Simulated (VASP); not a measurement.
A run of VASP 6.6.1 is set up as follows.

File INCAR:

```
PREC     = Accurate       # precision mode
ENCUT    = 520            # plane-wave cutoff, eV
EDIFF    = 1E-6           # SCF threshold, eV
ISMEAR   = 0              # smearing method
SIGMA    = 0.01           # smearing width, eV
LREAL    = F              # projectors in reciprocal space
LASPH    = T              # aspherical terms in the spheres
NELM     = 120            # most SCF steps
ALGO     = Normal         # electronic algorithm
ISIF     = 2              # what is computed and relaxed
LWAVE    = F              # write WAVECAR
LCHARG   = F              # write CHGCAR
GGA      = PE             # functional
NBANDS   = 120            # bands
NELECT   = 204.0        
GGA_COMPAT= F
```

The input KPOINTS:

```
Automatic mesh
0
Gamma
  1 1 1
  0.25 0.25 0.25
```

File POSCAR:

```
ScSn7O16
1.0
    4.8274600300      4.8274600300      0.0000000000
   -4.8274600300      4.8274600300      0.0000000000
    0.0000000000      0.0000000000      6.4759066800
Sn O Sc
7 16 1
Direct
    0.0008088120      0.4986534439      0.2531368060
    0.5004828249     -0.0006633945      0.2499293570
    0.0005969359     -0.0008491619      0.0009393282
    0.5006363843      0.4992032837      0.0008967239
    0.0004623319      0.4996606785      0.7487114750
    0.5007397362     -0.0009243625      0.7519325270
    0.0006371810     -0.0008523856      0.5009464440
   -0.0074685267      0.8054133046      0.2514056575
    0.4931256674      0.3032520958      0.2481743599
    0.0089237168      0.1921427325      0.2509176834
    0.5065481704      0.6957201553      0.2464529063
    0.3049951339     -0.0093096682      0.0010757630
    0.8080232560      0.4913533663      0.0012963315
    0.1932323528      0.5070234765      0.0005340145
    0.6962130214      0.0077140099      0.0008036354
   -0.0076578592      0.8061564993      0.7510077910
    0.4946990164      0.3026583348      0.7553614358
    0.0087197839      0.1928661482      0.7505291932
    0.5081222900      0.6951655358      0.7536485917
    0.3069093434     -0.0083582295      0.5012016770
    0.8071108961      0.4917854839      0.5012041470
    0.1941428900      0.5065951349      0.5006304592
    0.6943568031      0.0066169475      0.5006647378
    0.5006209335      0.4992432982      0.5009038731
```

Potentials or basis: VASP PAW PBE potentials, release 64 (Sn_d, O, Sc_sv).

Run with:

```sh
$ cat potpaw_PBE.64/Sn_d/POTCAR potpaw_PBE.64/O/POTCAR potpaw_PBE.64/Sc_sv/POTCAR > POTCAR
$ mpirun -np 1 vasp_std > vasp.out
```

Q: What does it give for the largest force?

A: 0.096 eV/Å.

Forces in eV/Å, atoms in the order of the input:
```
Sn  -0.022  0.011 -0.014
Sn  -0.013  0.016  0.011
Sn   0.001  0.000  0.003
Sn   0.000 -0.001  0.001
Sn   0.022 -0.013  0.013
Sn   0.014 -0.016 -0.011
Sn  -0.001 -0.001  0.001
O    0.054  0.043 -0.021
O    0.075  0.012 -0.058
O   -0.086 -0.017  0.014
O   -0.016 -0.017  0.050
O   -0.076  0.047 -0.024
O   -0.080  0.037 -0.009
O    0.082 -0.037  0.011
O    0.078 -0.046  0.023
O    0.085  0.018 -0.017
O    0.015  0.019 -0.052
O   -0.058 -0.040  0.016
O   -0.074 -0.012  0.060
O   -0.052  0.034 -0.007
O   -0.058  0.022 -0.032
O    0.060 -0.023  0.034
O    0.049 -0.034  0.007
Sc   0.002 -0.001  0.000
```

Caveat: the cell carries a net charge on a neutralising background, which shifts energy and pressure.

Time and hardware: the PBE single point behind this (24 atoms in its input) took 4.4 min on one MPI rank of Intel Xeon (Emerald Rapids). The host was shared, so the time is rough.
